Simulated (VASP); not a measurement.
Si: relaxation of the atoms with PBEsol

Si, a slab with vacuum:

```
Si
1.0
     3.84242    0.00000    0.00000
     0.00000    3.84242    0.00000
     0.00000    0.00000   17.35850
Si
2
Direct
  0.75000 0.00000 0.46623
  0.25000 0.00000 0.53377
```

```json
{
 "Program": "VASP 6.6.1",
 "Task": "relaxation of the atoms",
 "Functional": "PBEsol",
 "Potentials or basis": "VASP PAW PBE potentials, release 64 (Si)",
 "Cutoff": "520 eV",
 "k mesh": "7 × 7 × 1",
 "Occupations": "fermi-dirac, width 0.02 eV",
 "Spin": "no spin polarisation",
 "Dipole correction": "yes",
 "Further INCAR settings": "ALGO = Normal; EDIFF = 1e-07; IBRION = 2; EDIFFG = -0.1; NSW = 32"
}
```

```yaml
Largest_force_after_relaxing: 0.011 eV/Å
Band_gap_on_the_k_mesh: zero (bands 4 and 5 overlap by 0.50 eV)
```

Forces in eV/Å, atoms in the order of the input:
```
Si   0.000  0.000 -0.011
Si   0.000  0.000  0.011
```

Final structure:
```
CELL_PARAMETERS angstrom
3.84242 0.00000 0.00000
0.00000 3.84242 0.00000
0.00000 0.00000 17.35850
ATOMIC_POSITIONS crystal
Si 0.75000 0.00000 0.46623
Si 0.25000 0.00000 0.53377
```

Levels at points of the mesh, in eV from the Fermi level:
```
           k point  band 2  band 3  band 4  band 5  band 6  band 7
(0.00, 0.00, 0.00)   -3.68   -1.77    0.25    0.88    1.75    4.50
```

Wall time 33 s on 1 thread of AMD EPYC 9R45 96-Core Processor (Zen 5) (shared host), peak memory 0.31 GiB.

Caveat: the relaxation stopped at its first step, so nothing moved; the PAW data sets were made with another functional, which shifts forces and pressure a little.
